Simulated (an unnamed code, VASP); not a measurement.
# BaTiO3 in VASP and in the unnamed code

```
Ba Ti O
1.0
     3.99442    0.00000    0.00000
     0.00000    3.99442    0.00000
     0.00000    0.00000    3.99442
Ba Ti O
1 1 3
Direct
  0.50000 0.50000 0.50000
  0.00000 0.00000 0.00000
  0.50000 0.00000 0.00000
  0.00000 0.50000 0.00000
  0.00000 0.00000 0.50000
```

Alike in both runs: functional r2SCAN; k mesh 6 × 6 × 6; occupations fermi-dirac, width 0.02 eV; no spin polarisation.

The unnamed code relaxed the structure, and its values are those at the end. VASP's run is a single point on that final structure, the one shown.

```csv
,VASP,unnamed code
version,VASP 6.6.1,unnamed code
potentials or method,"VASP PAW PBE potentials, release 64 (Ba_sv, Ti_sv, O_h)",PAW plane waves
plane-wave cutoff (eV),1480,500
valence electrons in the cell,40,40
```

```tsv
	VASP	unnamed code	unnamed code less VASP
gap on the k mesh at the Fermi level (eV)	2.16	2.18	+0.021
pressure (GPa)	1.9	0.0	-1.88
```

VASP's potentials were made for PBE, not for r2SCAN. With one functional, cell and mesh, what is left measures potentials, basis and numerics.

Neither program's run includes spin-orbit coupling.

Cost of the runs:

|  | VASP | unnamed code |
| --- | --- | --- |
| wall time | not given | 11 s |
| run on | 1 core | 2 threads |
| processor | Intel Xeon Platinum 8488C (Sapphire Rapids) | Arm Neoverse V1 |
| launch command | `mpirun -np 1 vasp_std > vasp.out` | `dft run input.yaml --threads 2 --pin off --max-ram 5632MiB --backend cpu --events-out ev --progress --plain --runs-dir out` |

Each run was timed once on a host shared with other jobs, which can slow it. The unnamed code's time covers its whole relaxation, of 4 steps. The unnamed code was a development build. These times show the scale of the cost.
